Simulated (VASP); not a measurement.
Wanted: the native input for a VASP 6.6.1 run.

- Task: single point
- Functional: LDA
- Potentials or basis: VASP PAW LDA potentials, release 64 (Pt, S, Se)
- Cutoff: 400 eV
- k mesh: 6 × 6 × 1
- Occupations: gaussian, width 0.01 eV
- Spin: no spin polarisation
- Dipole correction: yes
- Further INCAR settings: ALGO = Normal; EDIFF = 1e-06; NBANDS = 18; NELMDL = -8

The structure of PtSeS lies in POSCAR:

```
PtSeS
1.0
    3.6195637200      0.0000000000      0.0000000000
   -1.8097818600      3.1346341321      0.0000000000
    0.0000000000      0.0000000000     29.8735123864
Pt S Se
1 1 1
Direct
    0.0000000000      0.0000000000      0.3026626539
    0.3333333333      0.6666666667      0.3434503730
    0.6666666667      0.3333333333      0.2576976684
```

One way to write it, as run:

INCAR

```
ALGO = Normal ; DIPOL = 0.5 0.5 0.301
EDIFF = 1E-6 ; ENCUT = 400
GGA_COMPAT = False ; IDIPOL = 3
ISIF = 2 ; ISMEAR = 0
LASPH = True ; LCHARG = True
LDIPOL = True ; LELF = True
LREAL = False ; LVACPOTAV = True
LVHAR = True ; LWAVE = False
NBANDS = 18 ; NELM = 120
NELMDL = -8 ; PREC = Accurate
SIGMA = 0.01
```

KPOINTS

```
k-points
0
Gamma
  6 6 1
```

Potentials or basis: VASP PAW LDA potentials, release 64 (Pt, S, Se).

Command:

```bash
$ cat potpaw_LDA.64/Pt/POTCAR potpaw_LDA.64/S/POTCAR potpaw_LDA.64/Se/POTCAR > POTCAR
$ mpirun -np 1 vasp_std > vasp.out
```

Results of the run:

```
Largest force                          : 0.562 eV/Å
Band gap on the k mesh                 : 1.66 eV (least direct gap 1.78 eV)
Ionisation potential of the upper face : 6.56 eV
```

Caveat: spin-orbit coupling is left out, which moves the levels of the heavy elements.

Run time: 2 min on 1 thread of Intel Xeon 8481C (shared host), peak memory 0.26 GiB.
